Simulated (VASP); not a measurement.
# BAs3 in VASP: a series of runs, part 2 of 2

VASP 6.6.1. The steps go on from the part before.

## (3) Single point, PBE

The input, INCAR:

```
ALGO = Normal
EDIFF = 1E-6
ENCUT = 520
GGA = PE
ISIF = 2
ISMEAR = -1
ISYM = 0
LASPH = T
LCHARG = F
LREAL = Auto
LWAVE = F
NBANDS = 61
NELM = 60
PREC = Accurate
SIGMA = 0.3447
```

The input, KPOINTS:

```
Automatic mesh
0
Gamma
  1 1 1
  0.25 0.25 0.25
```

The input, POSCAR:

```
BAs3
1.0
    7.1150020000      0.1216840000     -0.0762260000
    0.1216840000      7.4579790000      0.0655730000
   -0.0762260000      0.0655730000      7.5605040000
B As
5 15
Direct
    0.0361824796      0.4946295790      0.9381171811
    0.3665603656      0.5224760313      0.3964619435
    1.0175479300      0.3696427305      0.1135067220
    0.3388464231      0.2398299456      0.5263616736
    0.1756835259      0.6087648986      0.3332666859
    0.6723520208      0.4245355008      0.2197957489
    0.9676928333      0.3269473270      0.3713260964
    0.6555731452      0.9463234187      0.0830380426
    0.7907004007      0.6282866609     -0.0056625474
    1.0115515576      0.2928360923      0.7417524530
    0.6070867265      0.4021676941      0.5506998542
    0.1866534443      0.9978722208      0.8810210761
    0.3046501013      0.7326145754      0.0420270293
    0.9725101593      0.8988201124      0.2672677943
    0.2682643477      0.3391037562      0.2166566763
    0.1747407820      0.8486303380      0.5805072722
    0.3072651665      0.9648228443      0.2803476152
    0.8624061679      0.6667076275      0.5364476698
    0.7076942371      0.8389490171      0.7703747392
    0.5962236894      0.2748045374      0.9547930917
```

Potentials or basis: VASP PAW PBE potentials, release 64 (B, As).

Command:

```
> cat potpaw_PBE.64/B/POTCAR potpaw_PBE.64/As/POTCAR > POTCAR
> mpirun -np 1 vasp_std > vasp.out
```

Run time: 46 s. Hardware: 1 thread of Intel Xeon 6975P-C (Granite Rapids), shared host; peak memory 0.37 GiB.

It converged, with:

* Free energy: -86.7561 eV
* Pressure: 5.6 GPa
* Largest force: 3.398 eV/Å
* Band gap on the k mesh: 0.27 eV

Forces on the atoms (eV/Å):
```
B   -0.216 -0.268 -0.366
B    2.018 -0.982  1.340
B   -0.466  0.009 -0.905
B    0.134  0.536 -0.096
B   -1.576  1.513 -0.433
As  -1.077  0.630  0.702
As  -0.169 -0.864  1.004
As  -0.366  0.845  0.127
As   1.082  0.147 -0.893
As   0.842  0.733  0.600
As  -2.636 -0.390  0.657
As  -0.383  0.862 -0.344
As  -0.221 -1.332 -0.593
As  -1.039 -0.694  0.643
As   2.769 -1.926 -0.411
As   0.421 -0.446  0.251
As   1.418  1.283  0.915
As   0.623  0.351 -0.259
As  -0.866  0.914 -1.052
As  -0.293 -0.921 -0.889
```

Stress tensor (GPa, compression positive):
```
 7.98 -1.46  0.22
-1.46  2.96 -1.32
 0.22 -1.32  5.72
```

Levels at points of the mesh, in eV from the valence-band top:
| k point | band 41 | band 42 | band 43 | band 44 | band 45 | band 46 | band 47 | band 48 | band 49 | band 50 |
| --- | --- | --- | --- | --- | --- | --- | --- | --- | --- | --- |
| (0.25, 0.25, 0.25) | -0.67 | -0.50 | -0.38 | -0.06 | 0.00 | 0.27 | 0.39 | 0.67 | 0.84 | 1.06 |

Caveat: the k points lie up to 0.88 Å⁻¹ apart.

## (4) Single point, PBE

The input, INCAR:

```
SYSTEM = BAs3
  PREC = Accurate
  ENCUT = 520
  EDIFF = 1E-7
  ISMEAR = -1
  SIGMA = 0.3447
  LREAL = Auto
  LASPH = .True.
  NELM = 60
  ALGO = Normal
  ISIF = 2
  LWAVE = .False.
  LCHARG = .False.
  GGA = PE
  NBANDS = 61
  ISYM = 0
```

KPOINTS is that of step 3.

The input, POSCAR:

```
BAs3
1.0
    7.1150020000      0.1216840000     -0.0762260000
    0.1216840000      7.4579790000      0.0655730000
   -0.0762260000      0.0655730000      7.5605040000
B As
5 15
Direct
    0.0823036615      0.5778335341      0.9409756811
    0.2871016498      0.5047229969      0.5664802782
    1.0244431607      0.3157089815      0.0814009515
    0.3591011774      0.3067053776      0.4880189541
    0.1267283104      0.5624677735      0.3760594919
    0.6656035397      0.4157984566      0.2275409342
    0.9397863980      0.3163429074      0.3807096200
    0.6284761932      0.9365101485      0.0956717233
    0.7479252674      0.6464739629     -0.0249611515
    1.0018649803      0.2907064292      0.7162340854
    0.5939602542      0.3816220721      0.5805459676
    0.1872304021      1.0289846135      0.8604367138
    0.3022396197      0.7440857596      0.0091547576
    0.9636820732      0.8721375772      0.2970517511
    0.2864462554      0.3454900820      0.2394628494
    0.2175864788      0.7870906613      0.5865002983
    0.3088990959      0.9346070773      0.3010837839
    0.8665463525      0.6831266136      0.5027104940
    0.6997153351      0.8718839636      0.7467181360
    0.6422268400      0.2786915107      0.9078863981
```

Command:

```
> cat potpaw_PBE.64/B/POTCAR potpaw_PBE.64/As/POTCAR > POTCAR
> mpirun -np 1 vasp_std > vasp.out
```

Run time: 60 s. Hardware: 1 thread of Intel Xeon 6975P-C (Granite Rapids), shared host; peak memory 0.38 GiB.

It converged, with:

| Quantity | Value |
| --- | --- |
| Free energy | -87.4800 eV |
| Pressure | 3.0 GPa |
| Largest force | 3.305 eV/Å |
| Band gap on the k mesh | 0.10 eV |

Forces on the atoms (eV/Å):
```
B   -1.926 -1.593  0.860
B   -0.479  0.510 -0.388
B    0.541  1.091 -0.947
B   -1.003 -0.648  1.435
B    0.001 -0.480  0.660
As  -1.269  0.693 -0.257
As   0.912 -1.145 -0.741
As   0.565  0.744  0.411
As   1.809 -0.335 -0.671
As   0.387  0.730  1.213
As   0.189  0.505  0.778
As   0.011  0.436  0.101
As  -0.352 -0.823 -0.071
As  -0.437  1.942 -2.638
As  -0.127  0.547 -1.934
As   0.692 -1.116  1.084
As   0.967  0.043 -0.356
As  -1.403 -0.805  2.300
As  -0.118  0.409 -0.743
As   1.039 -0.706 -0.097
```

Stress tensor (GPa, compression positive):
```
 3.69  0.33 -0.98
 0.33 -1.36 -3.41
-0.98 -3.41  6.58
```

Levels at points of the mesh, in eV from the valence-band top:
```
           k point  band 41  band 42  band 43  band 44  band 45  band 46  band 47  band 48  band 49  band 50
(0.25, 0.25, 0.25)    -1.06    -0.63    -0.51    -0.36     0.00     0.10     0.38     0.58     0.63     0.94
```

Caveat: the k points lie up to 0.88 Å⁻¹ apart.

## (5) Single point, PBE

The input, INCAR:

```
PREC = Accurate
ENCUT = 520
EDIFF = 1E-7
ISMEAR = -1
SIGMA = 0.3447
LREAL = Auto
LASPH = T
NELM = 80
ALGO = Normal
ISIF = 2
LWAVE = F
LCHARG = F
GGA = PE
NBANDS = 61
ISYM = 0
```

KPOINTS is that of step 4.

The input, POSCAR:

```
BAs3
1.0
    7.1150020000      0.1216840000     -0.0762260000
    0.1216840000      7.4579790000      0.0655730000
   -0.0762260000      0.0655730000      7.5605040000
B As
5 15
Direct
    0.0101909934      0.4681301407      0.9044143249
    0.2008367962      0.4991406828      0.6348442953
    1.1201351001      0.4180772506      0.0883004412
    0.2428527077      0.3031121007      0.5370660105
    0.0998069800      0.5213540096      0.3450174936
    0.6278698694      0.4171124800      0.2207946312
    0.9540114814      0.3026841688      0.3182695982
    0.6245595185      0.9438560341      0.0833364022
    0.7813450609      0.6481597646      0.0128085414
    0.9422552853      0.3030406392      0.7193796958
    0.5685306679      0.3858685228      0.6089636699
    0.2131382942      1.0471613883      0.8790330864
    0.2647584600      0.7201017733     -0.0081096122
    0.9320537046      0.9296054774      0.3066025368
    0.3286263595      0.3440696136      0.2661686570
    0.2515364560      0.7221551696      0.6591729516
    0.3438280050      0.8737100286      0.3143609005
    0.8572913188      0.6933650116      0.4975320249
    0.7022424784      0.8702078058      0.7446934753
    0.6790650922      0.2367674947      0.8904219693
```

Command:

```
> cat potpaw_PBE.64/B/POTCAR potpaw_PBE.64/As/POTCAR > POTCAR
> mpirun -np 1 vasp_std > vasp.out
```

Wall time 39 s (1 thread of Intel Xeon 6975P-C (Granite Rapids), shared host); peak memory 0.38 GiB.

Results (log left out):

```
Free energy            : -88.2888 eV
Pressure               : 3.9 GPa
Largest force          : 6.781 eV/Å
Band gap on the k mesh : 0.27 eV
```

Forces on the atoms (eV/Å):
```
B    0.380  1.140  0.754
B   -1.328 -6.533 -1.243
B   -0.139 -0.126  1.402
B   -0.030  1.424 -0.396
B    0.377  1.074  1.315
As   2.013  1.374 -0.564
As  -0.923 -1.789 -0.277
As  -0.465  0.489  1.209
As   0.563 -0.025 -1.259
As   1.386 -0.933 -1.555
As  -0.777  0.084 -0.140
As  -0.193 -0.247  0.199
As   0.003  0.396  0.423
As   0.726  0.519 -0.995
As  -1.176 -1.424  0.043
As   1.766  6.476 -0.229
As  -0.530 -0.185 -0.220
As  -0.076 -0.570  0.196
As   0.133 -0.378  0.054
As  -1.709 -0.769  1.283
```

Stress tensor (GPa, compression positive):
```
 5.12  3.53 -1.80
 3.53  5.60  0.52
-1.80  0.52  0.97
```

Levels at points of the mesh, in eV from the valence-band top:
```tsv
k point	band 43	band 44	band 45	band 46	band 47	band 48
(0.25, 0.25, 0.25)	-0.42	-0.18	0.00	0.27	0.50	0.58
```

Caveat: the k points lie up to 0.88 Å⁻¹ apart.
